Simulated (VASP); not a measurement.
Here is a VASP 6.6.1 calculation.

File INCAR:

```
SYSTEM = HfS2
PREC = Accurate
ENCUT = 400
EDIFF = 1E-6
ISMEAR = 0
SIGMA = 0.04
LREAL = .FALSE.
LASPH = .TRUE.
NELM = 120
ALGO = Normal
ISIF = 2
LWAVE = .FALSE.
LCHARG = .FALSE.
LDIPOL = .TRUE.
IDIPOL = 3
DIPOL = 0.5 0.5 0.638
NBANDS = 18
GGA_COMPAT = .FALSE.
NELMDL = -8
```

Contents of KPOINTS:

```
Automatic mesh
0
G
  12 12 1
  0 0 0
```

The input POSCAR:

```
HfS2
1.0
    3.5182969816      0.0000000000      0.0000000000
   -1.7591484908      3.0469345642      0.0000000000
    0.0000000000      0.0000000000     24.5200000000
S Hf
2 1
Direct
    0.3333333333      0.6666666667      0.5778465364
    0.0000000000      0.0000000000      0.6972650152
    0.6666666667      0.3333333333      0.6378479363
```

Potentials or basis: VASP PAW LDA potentials, release 64 (S, Hf_pv).

Launch:

```sh
$ cat potpaw_LDA.64/S/POTCAR potpaw_LDA.64/Hf_pv/POTCAR > POTCAR
$ mpirun -np 1 vasp_std > vasp.out
```

Q: What does it give for the largest force?

A: 0.164 eV/Å.

Q: Estimate the band gap on the k mesh.

A: 0.81 eV (least direct gap 1.86 eV).

Forces in eV/Å, atoms in the order of the input:
```
S    0.000  0.000  0.164
S    0.000  0.000 -0.026
Hf   0.000  0.000 -0.138
```

Caveat: spin-orbit coupling is left out, which moves the levels of the heavy elements.

Run time: the LDA single point behind this (3 atoms in its input) needed 83 s of wall time on one MPI rank of Intel Xeon 8481C. The host was shared with other jobs.
